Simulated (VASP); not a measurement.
# Mn (P6/mmm) in VASP: single point with RPBE

Aim: the single point of Mn with RPBE.

All numbers are computed with VASP 6.6.1; they aren't measurements. Logs are shortened: lines on timing, memory, paths and dates and some standing lists are left out, and cuts for length are marked.

## (1) The cell of the first run

Symmetry: P6/mmm, No. 191, hexagonal system. The conventional cell has a = 3.770 Å, b = 3.770 Å, c = 2.363 Å, α = 90.00°, β = 90.00°, γ = 120.00°. Mn (site symmetry 6/mmm) has 14 Mn at 2.36 to 2.48 Å within 3.1 Å. Within 2.9 Å of Mn (site symmetry -6m2) lie 11 Mn at 2.18 to 2.48 Å.

This isn't the form of Mn at room conditions, which is a 58-atom cubic cell.

## (2) Single point, RPBE (9.69 Å³/atom)

INCAR

```
SYSTEM = Mn
PREC = Accurate ; ENCUT = 680
EDIFF = 1E-6 ; ISMEAR = -1
SIGMA = 0.1 ; LREAL = .False.
LASPH = .True. ; NELM = 120
ALGO = Normal ; ISIF = 2
LWAVE = .False. ; LCHARG = .False.
GGA = RP ; NBANDS = 30
GGA_COMPAT = .False.
```

KPOINTS

```
regular mesh
0
Gamma
  10 10 14
  0 0 0
```

POSCAR

```
Mn
1.0
    3.7698151966      0.0000000000      0.0000000000
   -1.8849075983      3.2647557279      0.0000000000
    0.0000000000      0.0000000000      2.3630094223
Mn
3
Direct
    1.0000000000      1.0000000000      0.0000000000
    0.3333333333      0.6666666667      0.5000000000
    0.6666666667      0.3333333333      0.5000000000
```

Potentials or basis: VASP PAW PBE potentials, release 64 (Mn_sv).

Run with:

```
$ cat potpaw_PBE.64/Mn_sv/POTCAR > POTCAR
$ mpirun -np 1 vasp_std > vasp.out
```

OUTCAR:

```text
SYSTEM = Mn
   PREC = Accurate
   ENCUT = 680
   EDIFF = 1E-6
   ISMEAR = -1
   LREAL = .False.
   LASPH = .True.
   NELM = 120
   ISIF = 2
   GGA = RP

 ion  position               nearest neighbor table
   1  0.000  0.000  0.000-   2 2.48   3 2.48   2 2.48   3 2.48   3 2.48   3 2.48   2 2.48   2 2.48
                             3 2.48   3 2.48   2 2.48   2 2.48
   2  0.333  0.667  0.500-   3 2.18   3 2.18   3 2.18   1 2.48   1 2.48   1 2.48   1 2.48   1 2.48
                             1 2.48
   3  0.667  0.333  0.500-   2 2.18   2 2.18   2 2.18   1 2.48   1 2.48   1 2.48   1 2.48   1 2.48
                             1 2.48

  LATTYP: Found a hexagonal cell.
 ALAT       =     3.7698151966
 C/A-ratio  =     0.6268236768

  Lattice vectors:

 A1 = (   3.7698151966,   0.0000000000,   0.0000000000)
 A2 = (  -1.8849075983,   3.2647557279,   0.0000000000)
 A3 = (   0.0000000000,   0.0000000000,   2.3630094223)

Analysis of symmetry for initial positions (statically):
=====================================================================
 Subroutine PRICEL returns:
 Original cell was already a primitive cell.

 Routine SETGRP: Setting up the symmetry group for a
 hexagonal supercell.

 Subroutine GETGRP returns: Found 24 space group operations
 (whereof 24 operations were pure point group operations)
 out of a pool of 24 trial point group operations.

The static configuration has the point symmetry D_6h.

Analysis of symmetry for dynamics (positions and initial velocities):
=====================================================================
 Subroutine PRICEL returns:
 Original cell was already a primitive cell.

 Routine SETGRP: Setting up the symmetry group for a
 hexagonal supercell.

 Subroutine GETGRP returns: Found 24 space group operations
 (whereof 24 operations were pure point group operations)
 out of a pool of 24 trial point group operations.

The dynamic configuration has the point symmetry D_6h.

 Subroutine INISYM returns: Found 24 space group operations
 (whereof 24 operations are pure point group operations),
 and found     1 'primitive' translations

----------------------------------------------------------------------------------------

                                     Primitive cell

  volume of cell :      29.0828

  direct lattice vectors                    reciprocal lattice vectors
     3.769815197  0.000000000  0.000000000     0.265264993  0.153150815  0.000000000
    -1.884907598  3.264755728  0.000000000     0.000000000  0.306301630  0.000000000
     0.000000000  0.000000000  2.363009422     0.000000000  0.000000000  0.423189172

  length of vectors
     3.769815197  3.769815197  2.363009422     0.306301630  0.306301630  0.423189172

  position of ions in fractional coordinates (direct lattice)
     0.000000000  0.000000000  0.000000000
     0.333333333  0.666666667  0.500000000
     0.666666667  0.333333333  0.500000000

  ion indices of the primitive-cell ions
   primitive index   ion index
                 1           1
                 2           2
                 3           3

----------------------------------------------------------------------------------------

 KPOINTS: regular mesh

Automatic generation of k-mesh.
 Grid dimensions read from file:
 generate k-points for:   10   10   14

 Generating k-lattice:

  Cartesian coordinates                     Fractional coordinates (reciprocal lattice)
     0.026526499  0.015315081  0.000000000     0.100000000  0.000000000  0.000000000
     0.000000000  0.030630163  0.000000000     0.000000000  0.100000000  0.000000000
     0.000000000  0.000000000  0.030227798     0.000000000  0.000000000  0.071428571

  Length of vectors
     0.030630163  0.030630163  0.030227798

  Shift w.r.t. Gamma in fractional coordinates (k-lattice)
     0.000000000  0.000000000  0.000000000

 Subroutine IBZKPT returns following result:
 ===========================================

 Found    112 irreducible k-points:

 Following reciprocal coordinates:
            Coordinates               Weight
  0.000000  0.000000  0.000000      1.000000
  0.100000 -0.000000  0.000000      6.000000
  0.200000 -0.000000  0.000000      6.000000
  0.300000 -0.000000  0.000000      6.000000
  0.400000 -0.000000  0.000000      6.000000
  0.500000  0.000000  0.000000      3.000000
[... 16 lines left out ...]
  0.300000  0.100000  0.071429     24.000000
  0.400000  0.100000  0.071429     24.000000
 [... further k-points ...]
   k-points           NKPTS =    112   k-points in BZ     NKDIM =    112   number of bands    NBANDS=     30
   number of dos      NEDOS =    301   number of ions     NIONS =      3
   total plane-waves  NPLWV =  20480
   dimension x,y,z NGX =    32 NGY =   32 NGZ =   20
   dimension x,y,z NGXF=    64 NGYF=   64 NGZF=   40
   ions per type =               3
   NGX,Y,Z   is equivalent  to a cutoff of  14.11, 14.11, 14.07 a.u.
   NGXF,Y,Z  is equivalent  to a cutoff of  28.22, 28.22, 28.14 a.u.
 SYSTEM =  Mn
   PREC   = accura    normal or accurate (medium, high low for compatibility)
   ISTART =      0    job   : 0-new  1-cont  2-samecut
   ICHARG =      2    charge: 1-file 2-atom 10-const
   ISPIN  =      1    spin polarized calculation?
   LNONCOLLINEAR =      F non collinear calculations
   LSORBIT =      F    spin-orbit coupling
   LASPH  =      T    aspherical Exc in radial PAW
   ENCUT  =  680.0 eV  49.98 Ry    7.07 a.u.   8.02  8.02  5.02*2*pi/ulx,y,z
   NELM   =    120;   NELMIN=  2; NELMDL= -5     # of ELM steps
   EDIFF  = 0.1E-05   stopping-criterion for ELM
   LREAL  =      F    real-space projection
[... 7 lines left out ...]
   TEBEG  =    0.0;   TEEND  =   0.0 temperature during run
   PSTRESS=    0.0 pullay stress
   NELECT =      45.0000    total number of electrons
   NUPDOWN=      -1.0000    fix difference up-down
   EMIN   =  10.00;   EMAX   =-10.00  energy-range for DOS
   EFERMI =   0.00;   METHOD = LEGACY
   ISMEAR =    -1;   SIGMA  =   0.10  broadening in eV -4-tet -1-fermi 0-gaus
   EFERMI_NEDOS =   21; number of points for ismear=-14 and -15
   IALGO  =     38    algorithm
   IMIX   =      4    mixing-type and parameters
     AMIX     =   0.40;   BMIX     =  1.00
     AMIX_MAG =   1.60;   BMIX_MAG =  1.00
  volume/ion in A,a.u.               =       9.69        65.42
  Fermi-wavevector in a.u.,A,eV,Ry     =   1.893507  3.578210 48.781908  3.585369
  Thomas-Fermi vector in A             =   2.934184
   LORBIT       =      0    0 simple, 1 ext, 2 COOP (PROOUT), +10 PAW based schemes
   GGA     = RP    functional components
   LHFCALC =     F    Hartree Fock is set to
   AEXX    =    0.0000 exact exchange contribution
   IVDW    =     0    specifies the selected vdW correction
   LEPSILON=     F    determine dielectric tensor
   LRPA    =     F    only Hartree local field effects (RPA)
 non-spin polarized calculation
  energy-cutoff  :      680.00
  volume of cell :       29.08
 maximum number of plane-waves:      1192
   NGX = 17   NGY = 17   NGZ = 11

 number of electron      45.0000022 magnetization

 Free energy of the ion-electron system (eV)
  ---------------------------------------------------
  ext. energy  EPLUGINS =         0.00000000
  ---------------------------------------------------
  free energy    TOTEN  =       -24.96871462 eV

  energy without entropy =      -24.87265463  energy(sigma->0) =      -24.92068463

 E-fermi :  15.8989     XC(G=0): -14.6518

 val. band max:       15.8857104606   @ k =   0.2000  -0.0000   0.2143
 cond. band min:      15.9004326553   @ k =   0.0000   0.0000   0.0714
 fundamental gap:      0.0147221947
 Fermi energy:        15.8988817584

 k-point     1 :       0.0000    0.0000    0.0000
  band No.  band energies     occupation
      1     -63.6211      2.00000
      2     -63.2564      2.00000
      3     -63.2377      2.00000
      4     -32.5621      2.00000
      5     -32.5621      2.00000
      6     -32.1309      2.00000
[... 22 lines left out ...]
     29      25.4935      0.00000
     30      25.4976      0.00000

 k-point     2 :       0.1000   -0.0000    0.0000
  band No.  band energies     occupation
      1     -63.6121      2.00000
      2     -63.2637      2.00000
      3     -63.2399      2.00000
      4     -32.5912      2.00000
      5     -32.5683      2.00000
      6     -32.0948      2.00000
[... 22 lines left out ...]
     29      23.5829      0.00000
     30      23.8098      0.00000

 k-point     3 :       0.2000   -0.0000    0.0000
  band No.  band energies     occupation
      1     -63.5861      2.00000
      2     -63.2849      2.00000
      3     -63.2457      2.00000
      4     -32.6537      2.00000
      5     -32.5634      2.00000
      6     -32.0122      2.00000
[... 22 lines left out ...]
     29      21.6552      0.00000
     30      22.1810      0.00000

 k-point     4 :       0.3000   -0.0000    0.0000
  band No.  band energies     occupation
      1     -63.5471      2.00000
      2     -63.3179      2.00000
      3     -63.2528      2.00000
      4     -32.7149      2.00000
      5     -32.5179      2.00000
      6     -31.9183      2.00000
[... 22 lines left out ...]
     29      19.9867      0.00000
     30      20.6478      0.00000

 k-point     5 :       0.4000   -0.0000    0.0000
  band No.  band energies     occupation
      1     -63.5031      2.00000
      2     -63.3571      2.00000
      3     -63.2585      2.00000
      4     -32.7570      2.00000
      5     -32.4304      2.00000
      6     -31.9932      2.00000
[... 22 lines left out ...]
     29      18.6763      0.00000
     30      19.2481      0.00000
[... 526 lines left out ...]
     29      22.4884      0.00000
     30      22.5493      0.00000

 k-point    22 :       0.2000    0.1000    0.0714
  band No.  band energies     occupation
      1     -63.5564      2.00000
      2     -63.3000      2.00000
      3     -63.2477      2.00000
      4     -32.6734      2.00000
      5     -32.5488      2.00000
      6     -31.9524      2.00000
[... 22 lines left out ...]
     29      20.7891      0.00000
     30      21.2003      0.00000

 k-point    23 :       0.3000    0.1000    0.0714
  band No.  band energies     occupation
      1     -63.5145      2.00000
      2     -63.3360      2.00000
      3     -63.2546      2.00000
      4     -32.7173      2.00000
      5     -32.4845      2.00000
      6     -31.9504      2.00000
[... 22 lines left out ...]
     29      19.3167      0.00000
     30      19.9363      0.00000

 k-point    24 :       0.4000    0.1000    0.0714
  band No.  band energies     occupation
      1     -63.4753      2.00000
      2     -63.3716      2.00000
      3     -63.2589      2.00000
      4     -32.7422      2.00000
      5     -32.3947      2.00000
      6     -32.0903      2.00000
[... 22 lines left out ...]
     29      18.3018      0.00000
     30      18.8626      0.00000

 [... further k-points ...]

------------------------ aborting loop because EDIFF is reached ----------------------------------------

  FORCE on cell =-STRESS in cart. coord.  units (eV):
  Direction    XX          YY          ZZ          XY          YZ          ZX
  --------------------------------------------------------------------------------------
  -------------------------------------------------------------------------------------
  Total        7.6754638      7.6754638      7.1846421      0.0000000      0.0000000      0.0000000
  in kB      422.8428635    422.8428635    395.8033938      0.0000000      0.0000000      0.0000000
  external PRESSURE =     413.8297069 kB  Pullay stress =       0.0000000 kB

 VOLUME and BASIS-vectors are now :
 -----------------------------------------------------------------------------
  energy-cutoff  :      680.00
  volume of cell :       29.08
      direct lattice vectors                 reciprocal lattice vectors
     3.769815197  0.000000000  0.000000000     0.265264993  0.153150815  0.000000000
    -1.884907598  3.264755728  0.000000000     0.000000000  0.306301630  0.000000000
     0.000000000  0.000000000  2.363009422     0.000000000  0.000000000  0.423189172

 POSITION                                       TOTAL-FORCE (eV/Angst)
 -----------------------------------------------------------------------------------
      0.00000      0.00000      0.00000         0.000000      0.000000      0.000000
     -0.00000      2.17650      1.18150        -0.000000     -0.000000     -0.000000
      1.88491      1.08825      1.18150         0.000000      0.000000      0.000000
 -----------------------------------------------------------------------------------
    total drift:                               -0.000000      0.000000      0.000000

  FREE ENERGIE OF THE ION-ELECTRON SYSTEM (eV)
  ---------------------------------------------------
  free  energy   TOTEN  =       -24.9687146233 eV

  energy  without entropy=      -24.8726546282  energy(sigma->0) =      -24.92068463
```

It took 47 s on 1 thread of Intel Xeon 6975P-C (Granite Rapids), shared host; peak memory 0.22 GiB.

Results:

| Item | Value |
| --- | --- |
| Free energy | -24.9687 eV |
| Pressure | 41.4 GPa |
| Band gap on the k mesh | zero (an odd number of electrons rules out a gap without spin polarisation) |

Caveat: the cell stands under pressure; the PAW data sets were made with another functional, which shifts forces and pressure a little; the run has no spin polarisation. Spin polarisation is off, so any magnetic state and its effect on volume and gap are missing.
